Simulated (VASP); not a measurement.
A run of VASP 6.6.1 is set up as follows.

The input INCAR:

```
ALGO = Normal
EDIFF = 1E-6
ENCUT = 600
GGA = RP
GGA_COMPAT = F
ISIF = 2
ISMEAR = 0
LASPH = T
LCHARG = F
LREAL = F
LWAVE = F
NBANDS = 36
NELM = 120
PREC = Accurate
SIGMA = 0.1
```

KPOINTS

```
k-points
0
Gamma
  6 6 2
```

POSCAR

```
SiC
1.0
    3.0766210100      0.0000000000      0.0000000000
   -1.5383105100      2.6644319500      0.0000000000
    0.0000000000      0.0000000000     15.0980843200
Si C
6 6
Direct
    0.3333333300      0.6666666700      0.8329861500
    0.6666666700      0.3333333300      0.3329861500
    0.6666666700      0.3333333300      0.6665006000
    0.3333333300      0.6666666700      0.1665006000
    0.0000000000      0.0000000000      0.4997294200
    0.0000000000      0.0000000000      0.9997294200
    0.0000000000      0.0000000000      0.8743664100
    0.0000000000      0.0000000000      0.3743664100
    0.3333333300      0.6666666700      0.7079967800
    0.6666666700      0.3333333300      0.2079967800
    0.6666666700      0.3333333300      0.5415216400
    0.3333333300      0.6666666700      0.0415216400
```

Potentials or basis: VASP PAW PBE potentials, release 64 (Si, C).

Command:

```sh
$ cat potpaw_PBE.64/Si/POTCAR potpaw_PBE.64/C/POTCAR > POTCAR
$ mpirun -np 1 vasp_std > vasp.out
```

**Question.** Predict the pressure.

**Answer.** 6.5 GPa.

**Question.** Estimate the largest force.

**Answer.** 0.011 eV/Å.

Forces on the atoms (eV/Å):
```
Si   0.000  0.000  0.011
Si   0.000  0.000  0.011
Si   0.000  0.000  0.007
Si   0.000  0.000  0.007
Si   0.000  0.000 -0.009
Si   0.000  0.000 -0.009
C    0.000  0.000  0.003
C    0.000  0.000  0.003
C    0.000  0.000 -0.005
C    0.000  0.000 -0.005
C    0.000  0.000 -0.007
C    0.000  0.000 -0.007
```

Caveat: the cell stands under pressure; the PAW data sets were made with another functional, which shifts forces and pressure a little.

Timing: the RPBE single point behind this (12 atoms in its input) needed 2.5 min of wall time on one MPI rank of virtual AMD Turin. The host was shared with other jobs.
